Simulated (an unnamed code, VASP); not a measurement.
## One calculation of ZrS2, two programs

```
Zr S
1.0
     3.62737    0.00000    0.00000
    -1.81369    3.14140    0.00000
     0.00000    0.00000    6.06336
Zr S
1 2
Direct
  0.00000 0.00000 0.00000
  0.66667 0.33333 0.75787
  0.33333 0.66667 0.24213
```

Change from the starting cell: strain along c alone, the other axes held, atoms relaxed: +3.0 %.

Alike in both runs: task relaxation of the atoms; functional PBEsol; k mesh 12 × 12 × 6; occupations gaussian, width 0.02 eV; no spin polarisation.

```csv
,VASP,unnamed code
version,VASP 6.6.1,unnamed code
potentials or method,"VASP PAW PBE potentials, release 64 (Zr_sv, S)","scalar-relativistic, plane waves, PAW"
plane-wave cutoff (eV),450,420
valence electrons in the cell,24,24
```

```tsv
	VASP	unnamed code	unnamed code less VASP
gap on the k mesh at the Fermi level, each at its own relaxed structure (eV)	0.85	0.86	+0.008
```

VASP's potentials were made for PBE, not for PBEsol. The unnamed code's warnings: stress scf threshold loose.

Time and hardware:

|  | VASP | unnamed code |
| --- | --- | --- |
| wall time | not given | 15 s |
| run on | 1 core | 1 thread |
| processor | Intel Xeon 6975P-C (Granite Rapids) | Intel Xeon Platinum 8375C (Ice Lake) |
| launch command | `mpirun -np 1 vasp_std > vasp.out` | `dft run input.yaml --threads 1 --pin off --max-ram 2560MiB --backend cpu --events-out ev --progress --plain --runs-dir out` |

Each run was timed once on a host shared with other jobs, which can slow it. The unnamed code's time covers its whole relaxation, of 3 steps. The unnamed code was a development build.
